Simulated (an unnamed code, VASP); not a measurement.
## InGaAs2 in VASP and in the unnamed code

POSCAR

```
InGaAs2
1.0
    4.1532821680      0.0000000000      0.0000000000
    0.0000000000      4.1532821680      0.0000000000
    0.0000000000      0.0000000000      5.9223026300
In Ga As
1 1 2
Direct
    0.0000000000      0.0000000000      0.5000000000
    0.5000000000      0.5000000000      0.0000000000
    0.5000000000      0.0000000000      0.7698871174
    0.0000000000      0.5000000000      0.2301128826
```

The input INCAR.step1:

```
SYSTEM = InGaAs2
PREC = Accurate
ENCUT = 520
ISMEAR = 0
SIGMA = 0.03
LREAL = .False.
LASPH = .True.
NELM = 80
NBANDS = 26
GGA = PE
ALGO = Normal
EDIFF = 1E-4
LWAVE = .True.
LCHARG = .False.
```

The input INCAR.step2:

```
SYSTEM = InGaAs2
PREC = Accurate
ENCUT = 520
EDIFF = 1E-6
ISMEAR = 0
SIGMA = 0.03
LREAL = .False.
LASPH = .True.
NELM = 80
ALGO = Normal
ISIF = 2
LWAVE = .False.
LCHARG = .False.
METAGGA = R2SCAN
LMIXTAU = .True.
NBANDS = 26
ISTART = 1
```

The input KPOINTS:

```
Automatic mesh
0
Gamma
  8 8 6
  0 0 0
```

Input for the unnamed code:

```yaml
crystal:
  lattice:
    - [4.1532821655, 0.0, 0.0]
    - [0.0, 4.1532821655, 0.0]
    - [0.0, 0.0, 5.9223026311]
  atoms:
    - { symbol: In, position: [0.0, 0.0, 0.5] }
    - { symbol: Ga, position: [0.5, 0.5, 0.0] }
    - { symbol: As, position: [0.5, 0.0, 0.7698871174] }
    - { symbol: As, position: [0.0, 0.5, 0.2301128826] }
basis:
  ecutwfc: 500
kpoints:
  mp_grid: { grid: [8, 8, 6] }
hamiltonian:
  xc: r2scan
scf:
  occupations: { method: gaussian, width: 0.03 }
output:
  forces: true
  stress: true
  eigenvalues: true
  write_density: true
  write_potential: true
  elf: true
  volumetric_format: npy
```

Alike in both runs: task single point; functional r2SCAN; k mesh 8 × 8 × 6; occupations gaussian, width 0.03 eV; no spin polarisation.

```csv
,VASP,unnamed code
version,VASP 6.6.1,unnamed code
potentials or method,"VASP PAW PBE potentials, release 64 (In_d, Ga_d, As), cutoff 520 eV","scalar-relativistic, plane waves, PAW"
valence electrons in the cell,36,56
```

The unnamed code gave:

| Item | Value |
| --- | --- |
| gap on the k mesh at the Fermi level (eV) | 0.30 |
| least direct gap on the mesh (eV) | 0.30 |
| pressure (GPa) | 0.0 |

Task: What did VASP give for the same quantities?

Result: gap on the k mesh at the Fermi level (eV): 0.28; least direct gap on the mesh (eV): 0.28; pressure (GPa): 0.0.

VASP's potentials were made for PBE, not for r2SCAN. With one functional, cell and mesh, what is left measures potentials, basis and numerics. VASP's potentials hold 36 valence electrons a cell and the unnamed code's 56, so a difference there can come from the potentials and not from the codes.

Cost of the runs:

|  | VASP | unnamed code |
| --- | --- | --- |
| wall time | not given | 29 s |
| run on | 1 core | 2 threads |
| processor | Intel Xeon 6975P-C (Granite Rapids) | Arm Neoverse V2 |
| launch command | `mpirun -np 1 vasp_std > vasp.out` | `dft run input.yaml --threads 2 --pin off --max-ram 5120MiB --backend cpu --events-out ev --progress --plain --runs-dir out` |

Each run was timed once on a shared host, so it is rough. A time includes anything else that the run computed. The unnamed code was a development build. These times show the scale of the cost.
